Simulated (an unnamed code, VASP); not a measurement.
**Ir: VASP beside the unnamed code**

```xyz
4
Lattice="2.7084 0.0000 0.0000 -1.3542 2.3455 0.0000 0.0000 0.0000 21.6342" Properties=species:S:1:pos:R:3 pbc="T T T"
Ir    1.3542    0.7818    7.5000
Ir    0.0000    1.5637    9.7114
Ir    0.0000    0.0000   11.9228
Ir    1.3542    0.7818   14.1342
```

Alike in both runs: task single point; functional PBEsol; k mesh 15 × 15 × 1; occupations gaussian, width 0.1 eV; no spin polarisation.

|  | VASP | unnamed code |
| --- | --- | --- |
| version | VASP 6.6.1 | unnamed code |
| potentials or method | VASP PAW PBE potentials, release 64 (Ir) | scalar-relativistic, plane waves, PAW |
| plane-wave cutoff (eV) | 520 | 420 |
| valence electrons in the cell | 36 | 68 |

```tsv
	VASP	unnamed code	unnamed code less VASP
gap on the k mesh at the Fermi level (eV)	none	none	-
rms of the force components (eV/Å)	0.200	0.218	+0.0177
```

VASP's potentials were made for PBE, not for PBEsol. Atom by atom the forces differ by 0.019 eV/Å (rms over components). A gap of «none» marks a metal or a gap that the smearing closes. With one functional, cell and mesh, what is left measures potentials, basis and numerics. VASP's potentials hold 36 valence electrons a cell and the unnamed code's 68, so a difference there can come from the potentials and not from the codes. The unnamed code's warnings: xc potential rough in thin density.

Neither program's run includes spin-orbit coupling.

Cost of the runs:

|  | VASP | unnamed code |
| --- | --- | --- |
| wall time | not given | 24 s |
| run on | 1 core | 1 thread |
| processor | Intel Xeon Platinum 8259CL (Skylake/Cascade Lake) | Arm Neoverse V1 |
| launch command | `mpirun -np 1 vasp_std > vasp.out` | `dft run input.yaml --threads 1 --pin off --max-ram 2560MiB --backend cpu --events-out ev --progress --plain --runs-dir out` |

Each run was timed once on a host shared with other jobs, which can slow it. A run may also have computed things that aren't shown. The unnamed code was a development build.
